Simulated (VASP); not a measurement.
Wanted: the native input for a VASP 6.6.1 run.

| Quantity | Value |
| --- | --- |
| Task | single point |
| Functional | PBE-based screened hybrid with 5 % exact exchange |
| Potentials or basis | VASP PAW PBE potentials, release 64 (B, P) |
| Cutoff | 420 eV |
| k mesh | 6 × 6 × 1 |
| Occupations | gaussian, width 0.01 eV |
| Spin | no spin polarisation |
| Dipole correction | yes |
| Grid for exact exchange (PRECFOCK) | Normal |
| Share of exact exchange | 0.05 |
| Further INCAR settings | ALGO = Normal; EDIFF = 1e-06; NBANDS = 11 |
| Screening parameter | 0.5 1/Å |

The system is BP, a slab with vacuum.

```
B P
1.0
     3.20376    0.00000    0.00000
    -1.60188    2.77453    0.00000
     0.00000    0.00000   24.60000
B P
1 1
Direct
  0.33333 0.66667 0.33333
  0.66667 0.33333 0.33333
```

These files were run (other wordings do the same):

POSCAR

```
BP
1.0
    3.2037568272      0.0000000000      0.0000000000
   -1.6018784136      2.7745347999      0.0000000000
    0.0000000000      0.0000000000     24.6000000000
B P
1 1
Direct
    0.3333333333      0.6666666667      0.3333333333
    0.6666666667      0.3333333333      0.3333333333
```

INCAR.step1

```
PREC = Accurate
ENCUT = 420
EDIFF = 1E-5
ISMEAR = 0
SIGMA = 0.01
LREAL = False
LASPH = True
NELM = 120
ALGO = Normal
ISIF = 2
LWAVE = True
LCHARG = False
LDIPOL = True
IDIPOL = 3
DIPOL = 0.5 0.5 0.333
NBANDS = 11
GGA = PE
GGA_COMPAT = False
NELMDL = -8
```

INCAR.step2

```
PREC = Accurate
ENCUT = 420
EDIFF = 1E-6
ISMEAR = 0
SIGMA = 0.01
LREAL = False
LASPH = True
NELM = 120
ALGO = Normal
ISIF = 2
LWAVE = False
LCHARG = False
LDIPOL = True
IDIPOL = 3
DIPOL = 0.5 0.5 0.333
GGA = PE
LHFCALC = True
AEXX = 0.05
HFSCREEN = 0.5
PRECFOCK = Normal
NBANDS = 11
ISTART = 1
GGA_COMPAT = False
```

KPOINTS

```
regular mesh
0
Gamma
  6 6 1
```

Potentials or basis: VASP PAW PBE potentials, release 64 (B, P).

Launch:

```bash
$ cat potpaw_PBE.64/B/POTCAR potpaw_PBE.64/P/POTCAR > POTCAR
$ cp INCAR.step1 INCAR
$ mpirun -np 1 vasp_std > vasp.out
$ cp INCAR.step2 INCAR
$ mpirun -np 1 vasp_std > vasp.out
```

It gave:

- Band gap on the k mesh: 0.92 eV

Run time: 3.5 min on 1 thread of Intel(R) Xeon(R) Processor (Emerald Rapids) (shared host), peak memory 0.4 GiB.
